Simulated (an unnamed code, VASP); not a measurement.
# Cu: VASP beside the unnamed code

The input INCAR:

```
PREC = Accurate
ENCUT = 820
EDIFF = 1E-6
ISMEAR = 0
SIGMA = 0.15
LREAL = False
LASPH = True
NELM = 120
ALGO = Normal
ISIF = 2
LWAVE = False
LCHARG = False
GGA = PE
NBANDS = 16
GGA_COMPAT = False
```

Contents of KPOINTS:

```
regular mesh
0
Gamma
  24 24 24
```

The input POSCAR:

```
Cu
1.0
   -1.5273838624      1.5273838624      1.4914903416
    1.5273838624     -1.5273838624      1.4914903416
    1.5273838624      1.5273838624     -1.4914903416
Cu
1
Direct
    0.0000000000      0.0000000000      0.0000000000
```

Input for the unnamed code:

```yaml
crystal:
  lattice:
    - [-1.5273838624, 1.5273838624, 1.4914903416]
    - [1.5273838624, -1.5273838624, 1.4914903416]
    - [1.5273838624, 1.5273838624, -1.4914903416]
  atoms:
    - { symbol: Cu, position: [0.0, 0.0, 0.0] }
basis:
  ecutwfc: 520.0
kpoints:
  mp_grid: { grid: [24, 24, 24] }
hamiltonian:
  xc: pbe
  pseudopotentials: { kind: paw, paw: { folder: soft_1 } }
scf:
  occupations: { method: gaussian, width: 0.15 }
output:
  forces: true
  stress: true
  eigenvalues: true
```

Alike in both runs: task single point; functional PBE; k mesh 24 × 24 × 24; occupations gaussian, width 0.15 eV; no spin polarisation.

```csv
,VASP,unnamed code
version,VASP 6.6.1,unnamed code
potentials or method,"VASP PAW PBE potentials, release 64 (Cu_sv_GW)","scalar-relativistic, plane waves, PAW"
plane-wave cutoff (eV),820,520
valence electrons in the cell,19,19
```

```tsv
	VASP	unnamed code	unnamed code less VASP
gap on the k mesh at the Fermi level (eV)	none	none	-
pressure (GPa)	-14.1	-14.1	-0.02
traceless stress, the component that is largest in VASP (GPa)	-0.19	-0.19	-0.001
```

A gap of «none» marks a metal or a gap that the smearing closes.

How long it took:

|  | VASP | unnamed code |
| --- | --- | --- |
| wall time | not given | 16 s |
| run on | 1 core | 1 thread |
| processor | Intel Xeon 6975P-C (Granite Rapids) | Arm Neoverse V1 |
| launch command | `mpirun -np 1 vasp_std > vasp.out` | `dft run input.yaml --threads 1 --pin off --max-ram 2048MiB --backend cpu --events-out ev --progress --plain --runs-dir out` |

Each run was timed once on a shared host, so it is rough. A time includes anything else that the run computed. The unnamed code was a development build. These times show the scale of the cost.
